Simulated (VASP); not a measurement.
# F (Pm-3m) in VASP: notebook, part 2 of 2

VASP 6.6.1. Earlier steps stand in the parts before.

## Step 3: Single point, PBE

The input, INCAR:

```
SYSTEM = F
PREC = Accurate
ENCUT = 600
EDIFF = 1E-6
ISMEAR = -1
SIGMA = 0.08
LREAL = .FALSE.
LASPH = .TRUE.
NELM = 120
ALGO = Normal
ISIF = 2
LWAVE = .FALSE.
LCHARG = .FALSE.
GGA = PE
NBANDS = 10
GGA_COMPAT = .FALSE.
```

The input, KPOINTS:

```
Automatic mesh
0
G
  16 16 16
  0 0 0
```

The input, POSCAR:

```
F
1.0
    2.1195895576      0.0000000000      0.0000000000
    0.0000000000      2.1195895576      0.0000000000
    0.0000000000      0.0000000000      2.1195895576
F
1
Direct
    0.0000000000      0.0000000000      0.0000000000
```

Potentials or basis: VASP PAW PBE potentials, release 64 (F).

Launch:

```console
cat potpaw_PBE.64/F/POTCAR > POTCAR
mpirun -np 1 vasp_std > vasp.out
```

OUTCAR:

```text
SYSTEM = F
   PREC = Accurate
   ENCUT = 600
   EDIFF = 1E-6
   ISMEAR = -1
   LREAL = .FALSE.
   LASPH = .TRUE.
   NELM = 120
   ISIF = 2
   GGA = PE

 ion  position               nearest neighbor table
   1  0.000  0.000  0.000-

  LATTYP: Found a simple cubic cell.
 ALAT       =     2.1195895576

  Lattice vectors:

 A1 = (   2.1195895576,   0.0000000000,   0.0000000000)
 A2 = (   0.0000000000,   2.1195895576,   0.0000000000)
 A3 = (   0.0000000000,   0.0000000000,   2.1195895576)

Analysis of symmetry for initial positions (statically):
=====================================================================
 Subroutine PRICEL returns:
 Original cell was already a primitive cell.

 Routine SETGRP: Setting up the symmetry group for a
 simple cubic supercell.

 Subroutine GETGRP returns: Found 48 space group operations
 (whereof 48 operations were pure point group operations)
 out of a pool of 48 trial point group operations.

The static configuration has the point symmetry O_h .

Analysis of symmetry for dynamics (positions and initial velocities):
=====================================================================
 Subroutine PRICEL returns:
 Original cell was already a primitive cell.

 Routine SETGRP: Setting up the symmetry group for a
 simple cubic supercell.

 Subroutine GETGRP returns: Found 48 space group operations
 (whereof 48 operations were pure point group operations)
 out of a pool of 48 trial point group operations.

The dynamic configuration has the point symmetry O_h .

 Subroutine INISYM returns: Found 48 space group operations
 (whereof 48 operations are pure point group operations),
 and found     1 'primitive' translations

[... 113 lines left out ...]
  volume/ion in A,a.u.               =       9.52        64.26
  Fermi-wavevector in a.u.,A,eV,Ry     =   1.477483  2.792037 29.700908  2.182955
  Thomas-Fermi vector in A             =   2.591881
   LORBIT       =      0    0 simple, 1 ext, 2 COOP (PROOUT), +10 PAW based schemes
   GGA     = PE    functional components
   LHFCALC =     F    Hartree Fock is set to
   AEXX    =    0.0000 exact exchange contribution
   IVDW    =     0    specifies the selected vdW correction
   LEPSILON=     F    determine dielectric tensor
   LRPA    =     F    only Hartree local field effects (RPA)
 non-spin polarized calculation
  energy-cutoff  :      600.00
  volume of cell :        9.52
 maximum number of plane-waves:       328
 NGX is ok and might be reduce to    18

 number of electron       7.0000014 magnetization

 Free energy of the ion-electron system (eV)
  ---------------------------------------------------
  ext. energy  EPLUGINS =         0.00000000
  ---------------------------------------------------
  free energy    TOTEN  =        -1.03739554 eV

  energy without entropy =       -1.00465633  energy(sigma->0) =       -1.02102594

 E-fermi :  -2.2180     XC(G=0): -10.4612

 val. band max:       -2.2251947953   @ k =   0.2500   0.1250   0.0625
 cond. band min:      -2.2021419078   @ k =   0.3125   0.0625   0.0625
 fundamental gap:      0.0230528876
 Fermi energy:        -2.2179654246

 k-point     1 :       0.0000    0.0000    0.0000
  band No.  band energies     occupation
      1     -25.3193      2.00000
      2      -2.3474      1.66907
      3      -2.3474      1.66907
      4      -2.3474      1.66907
      5      10.9173      0.00000
      6      26.9593      0.00000
      7      26.9593      0.00000
      8      39.6916      0.00000
      9      39.6916      0.00000
     10      39.6916      0.00000
[... 287 lines left out ...]
 k-point    24 :       0.5000    0.1250    0.0000
  band No.  band energies     occupation
      1     -23.5860      2.00000
      2      -7.5987      2.00000
      3      -2.5338      1.96212
      4      -1.7630      0.00676
      5      17.1206      0.00000
      6      20.7876      0.00000
      7      32.1421      0.00000
      8      32.6145      0.00000
      9      36.7590      0.00000
     10      43.3563      0.00000

 [... further k-points ...]

------------------------ aborting loop because EDIFF is reached ----------------------------------------

  FORCE on cell =-STRESS in cart. coord.  units (eV):
  Direction    XX          YY          ZZ          XY          YZ          ZX
  --------------------------------------------------------------------------------------
  -------------------------------------------------------------------------------------
  Total        0.4484880      0.4484880      0.4484880      0.0000000     -0.0000000      0.0000000
  in kB       75.4581477     75.4581477     75.4581477      0.0000000     -0.0000000      0.0000000
  external PRESSURE =      75.4581477 kB  Pullay stress =       0.0000000 kB

 VOLUME and BASIS-vectors are now :
 -----------------------------------------------------------------------------
  energy-cutoff  :      600.00
  volume of cell :        9.52
      direct lattice vectors                 reciprocal lattice vectors
     2.119589558  0.000000000  0.000000000     0.471789454  0.000000000  0.000000000
     0.000000000  2.119589558  0.000000000     0.000000000  0.471789454  0.000000000
     0.000000000  0.000000000  2.119589558     0.000000000  0.000000000  0.471789454

 POSITION                                       TOTAL-FORCE (eV/Angst)
 -----------------------------------------------------------------------------------
      0.00000      0.00000      0.00000         0.000000      0.000000      0.000000
 -----------------------------------------------------------------------------------
    total drift:                               -0.000000      0.000000      0.000000

  FREE ENERGIE OF THE ION-ELECTRON SYSTEM (eV)
  ---------------------------------------------------
  free  energy   TOTEN  =        -1.0373955412 eV

  energy  without entropy=       -1.0046563288  energy(sigma->0) =       -1.02102594
```

stdout:

```text
POSCAR found type information on POSCAR F
 POSCAR found :  1 types and       1 ions
 scaLAPACK will be used
 LDA part: xc-table for (Slater+PW92), standard interpolation
 POSCAR, INCAR and KPOINTS ok, starting setup
 FFT: planning ... GRIDC
 FFT: planning ... GRID_SOFT
 FFT: planning ... GRID
 WAVECAR not read
 entering main loop
```

Run time: 11 s. Hardware: 1 thread of Intel Xeon (Emerald Rapids), shared host; peak memory 0.12 GiB.

What came out:

* Free energy: -1.0374 eV
* Pressure: 7.5 GPa
* Band gap on the k mesh: zero (an odd number of electrons rules out a gap without spin polarisation)

Caveat: the cell stands under pressure; the nearest neighbours stand farther apart than a usual bond; an odd number of electrons without spin polarisation forces a metal; a magnetic or distorted state may lie lower.

## Step 4: Relaxation of cell and atoms, PBE, target pressure 8.2 GPa, at which the enthalpy is minimised

This run uses another cell than the first one, of 9.61 Å³/atom.

The input, INCAR:

```
ALGO = Normal
EDIFF = 1E-7
EDIFFG = -0.005
ENCUT = 600
GGA = PE
GGA_COMPAT = F
IBRION = 2
ISIF = 3
ISMEAR = -1
LASPH = T
LCHARG = F
LREAL = F
LWAVE = F
NELM = 120
NELMIN = 4
NSW = 60
PREC = Accurate
PSTRESS = 82.0
SIGMA = 0.08
```

The input, KPOINTS:

```
k-points
0
Gamma
  16 16 16
```

The input, POSCAR:

```
F
1.0
    2.1262422697      0.0000000000      0.0000000000
    0.0000000000      2.1262422697      0.0000000000
    0.0000000000      0.0000000000      2.1262422697
F
1
Direct
    0.0000000000      0.0000000000      0.0000000000
```

Launch:

```console
cat potpaw_PBE.64/F/POTCAR > POTCAR
mpirun -np 1 vasp_std > vasp.out
```

Run time: 31 s. Hardware: 1 thread of Intel Xeon 8481C, shared host; peak memory 0.12 GiB.

Results (log left out):

```yaml
Free_energy: -1.0346 eV
Relaxed_volume: 9.46 Å³/atom
Relaxed_cell: a = 2.115 Å, b = 2.115 Å, c = 2.115 Å, α = 90.00°, β = 90.00°, γ = 90.00°
Space_group_after_relaxing_to_0.1_Å: Pm-3m (No. 221)
Energy_change_on_relaxing_the_run_minimises_the_enthalpy: +7.1 meV/atom
Ionic_steps: 3
Pressure_after_relaxing: 8.2 GPa
Band_gap_on_the_k_mesh: zero (an odd number of electrons rules out a gap without spin polarisation)
```

The path:
| step | energy change (eV) | largest force (eV/Å) | pressure (GPa) | volume (Å³) |
| --- | --- | --- | --- | --- |
| 1 | 0.0000 | 0.0000 | 6.61 | 9.61 |
| 2 | 0.0060 | 0.0000 | 7.97 | 9.48 |
| 3 | 0.0071 | 0.0000 | 8.20 | 9.46 |

Final structure:
```
F
1.0
     2.11492    0.00000    0.00000
     0.00000    2.11492    0.00000
     0.00000    0.00000    2.11492
F
1
Cartesian
  0.0000 0.0000 0.0000
```

Levels at points of the mesh, in eV from the Fermi level:
```csv
k point,band 1,band 2,band 3,band 4,band 5,band 6,band 7
"(0.00, 0.00, 0.00)",-23.15,-0.13,-0.13,-0.13,13.18,29.22,29.22
"(0.50, 0.00, 0.00)",-21.57,-5.64,0.40,0.40,19.64,22.39,34.59
"(0.50, 0.50, 0.00)",-20.23,-4.09,-4.09,0.84,16.88,28.38,28.38
"(0.50, 0.50, 0.50)",-19.06,-2.97,-2.97,-2.97,23.45,23.45,23.45
```

Caveat: the cell is relaxed towards a set pressure, so the run minimises the enthalpy, not the energy; the nearest neighbours stand farther apart than a usual bond; an odd number of electrons without spin polarisation forces a metal; a magnetic or distorted state may lie lower.

The gap in the log of VASP goes by the Fermi energy; the results here count the filled bands.